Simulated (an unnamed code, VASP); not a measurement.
## PbF2: VASP beside the unnamed code

INCAR

```
SYSTEM = PbF2
  PREC = Accurate
  ENCUT = 600
  EDIFF = 1E-6
  ISMEAR = -1
  SIGMA = 0.02
  LREAL = .False.
  LASPH = .True.
  NELM = 120
  ALGO = Normal
  ISIF = 2
  LWAVE = .False.
  LCHARG = .True.
  GGA = PE
  LELF = .True.
  LVHAR = .True.
  NBANDS = 21
  GGA_COMPAT = .False.
```

The input KPOINTS:

```
Automatic mesh
0
Gamma
  8 8 8
  0 0 0
```

POSCAR

```
PbF2
1.0
    0.0558230670      2.9458082858      2.9458082858
    2.9458082858      0.0558230670      2.9458082858
    3.0016313528      3.0016313528      0.0000000000
Pb F
1 2
Direct
    0.0000000000      0.0000000000      0.0000000000
    0.2456028056      0.2456028056      0.2543971944
    0.7543971944      0.7543971944      0.7456028056
```

Input for the unnamed code:

```yaml
crystal:
  lattice:
    - [0.055823067, 2.9458082858, 2.9458082858]
    - [2.9458082858, 0.055823067, 2.9458082858]
    - [3.0016313528, 3.0016313528, 0.0]
  atoms:
    - { symbol: Pb, position: [0.0, 0.0, 0.0] }
    - { symbol: F, position: [0.2456028056, 0.2456028056, 0.2543971944] }
    - { symbol: F, position: [0.7543971944, 0.7543971944, 0.7456028056] }
kpoints:
  mp_grid: { grid: [8, 8, 8] }
  band_path:
    path:
      - [0.0, 0.0, 0.0]
      - [0.5, 0.0, 0.5]
      - [0.625, 0.25, 0.625]
      - [0.375, 0.375, 0.75]
      - [0.5, 0.5, 0.5]
      - [0.5, 0.25, 0.75]
      - [0.25, -0.479167, -0.21875]
      - [0.0, 0.5, 0.5]
    npoints: 1
hamiltonian:
  xc: pbe
scf:
  occupations: { method: fermi_dirac, width: 0.02 }
  n_extra_bands: 4
output:
  forces: true
  stress: true
  eigenvalues: true
  write_density: true
  write_potential: true
  elf: true
  volumetric_format: npy
```

Change from the starting cell: shear_xy strain +3.8%.

Alike in both runs: task single point; functional PBE; k mesh 8 × 8 × 8; occupations fermi-dirac, width 0.02 eV; no spin polarisation.

|  | VASP | unnamed code |
| --- | --- | --- |
| version | VASP 6.6.1 | unnamed code |
| potentials or method | VASP PAW PBE potentials, release 64 (Pb_d, F) | plane waves, PAW |
| plane-wave cutoff (eV) | 600 | 420 |
| valence electrons in the cell | 28 | 28 |

|  | VASP | unnamed code | unnamed code less VASP |
| --- | --- | --- | --- |
| gap on the k mesh at the Fermi level (eV) | 4.40 | 4.41 | +0.002 |
| pressure (GPa) | 4.0 | 4.2 | +0.25 |
| traceless stress, the component that is largest in VASP (GPa) | -0.86 | -0.85 | +0.009 |

Spin-orbit coupling is off throughout.

Cost of the runs:

|  | VASP | unnamed code |
| --- | --- | --- |
| wall time | not given | 1.6 s |
| run on | 1 core | 4 threads |
| processor | Intel Xeon Platinum 8488C (Sapphire Rapids) | Arm Neoverse V2 |
| launch command | `mpirun -np 1 vasp_std > vasp.out` | `dft run input.yaml --threads 4 --pin off --max-ram 5529MiB --backend cpu --events-out ev --progress --plain --runs-dir out` |

Each run was timed once on a shared host, so it is rough. A run may also have computed things that aren't shown. The unnamed code was a development build. These times show the scale of the cost.
